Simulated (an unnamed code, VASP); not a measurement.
**Two plane-wave programs on InSe2**

```
In Se
1.0
     3.88739    0.00000    0.00000
     0.00000    3.88739    0.00000
     0.00000    0.00000    9.73253
In Se
2 4
Direct
  0.00000 0.50000 0.70359
  0.50000 0.00000 0.29641
  0.00000 0.50000 0.36579
  0.50000 0.00000 0.63421
  0.00000 0.00000 0.00000
  0.50000 0.50000 0.00000
```

Alike in both runs: functional PBE; k mesh 10 × 10 × 4; occupations gaussian, width 0.1 eV; no spin polarisation.

The unnamed code relaxed the structure, and its values are those at the end. VASP's run is a single point on that final structure, the one shown.

```csv
,VASP,unnamed code
version,VASP 6.6.1,unnamed code
potentials or method,"VASP PAW PBE potentials, release 64 (In_d, Se)","scalar-relativistic, plane waves, PAW"
plane-wave cutoff (eV),500,420
valence electrons in the cell,50,90
```

```tsv
	VASP	unnamed code	unnamed code less VASP
gap on the k mesh at the Fermi level (eV)	none	none	-
pressure (GPa)	0.0	0.0	-0.02
```

A gap of «none» marks a metal or a gap that the smearing closes. The functional is the same, so the differences come from potentials, cutoffs and numerics. VASP's potentials hold 50 valence electrons a cell and the unnamed code's 90, so a difference there can come from the potentials and not from the codes.

Run times:

|  | unnamed code | VASP |
| --- | --- | --- |
| wall time | 168 s | not given |
| run on | 1 thread | 1 core |
| processor | Intel Xeon Platinum 8259CL (Skylake/Cascade Lake) | AMD EPYC 9R45 (Zen 5) |
| launch command | `dft run input.yaml --threads 1 --pin off --max-ram 2560MiB --backend cpu --events-out ev --progress --plain --runs-dir out` | `mpirun -np 1 vasp_std > vasp.out` |

Each time is that of a single run on a shared host, so it is rough. The unnamed code's time covers its whole relaxation, of 5 steps. The unnamed code was a development build. These times show the scale of the cost.
